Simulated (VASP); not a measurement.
Here is a VASP 6.6.1 calculation.

Contents of INCAR:

```
PREC = Accurate
ENCUT = 1340
EDIFF = 1E-6
ISMEAR = -1
SIGMA = 0.02
LREAL = F
LASPH = T
NELM = 120
ALGO = Normal
ISIF = 2
LWAVE = F
LCHARG = F
GGA = PS
NBANDS = 28
GGA_COMPAT = F
```

Contents of KPOINTS:

```
Automatic mesh
0
Gamma
  6 6 6
```

POSCAR

```
BaTiO3
1.0
    3.9699011555      0.0000000000      0.0000000000
    0.0000000000      3.9699011555      0.0000000000
    0.0000000000      0.0000000000      3.9699011555
Ba Ti O
1 1 3
Direct
    0.5000000000      0.5000000000      0.5000000000
    0.0000000000      0.0000000000      0.0000000000
    0.5000000000      0.0000000000      0.0000000000
    0.0000000000      0.5000000000      0.0000000000
    0.0000000000      0.0000000000      0.5000000000
```

Potentials or basis: VASP PAW PBE potentials, release 64 (Ba_sv, Ti_sv, O_h).

Run with:

```bash
$ cat potpaw_PBE.64/Ba_sv/POTCAR potpaw_PBE.64/Ti_sv/POTCAR potpaw_PBE.64/O_h/POTCAR > POTCAR
$ mpirun -np 1 vasp_std > vasp.out
```

Question: Predict the band gap on the k mesh.

Answer: 1.75 eV (least direct gap 1.87 eV).

Question: What does it give for the pressure?

Answer: 1.9 GPa.

Caveat: the PAW data sets were made with another functional, which shifts forces and pressure a little; spin-orbit coupling is left out, which moves the levels of the heavy elements. A k mesh can miss the band edges.

The PBEsol single point behind this (5 atoms in its input) needed 1.7 min on one MPI rank of Intel Xeon 6975P-C (Granite Rapids). The host was shared with other jobs, which can slow a run.
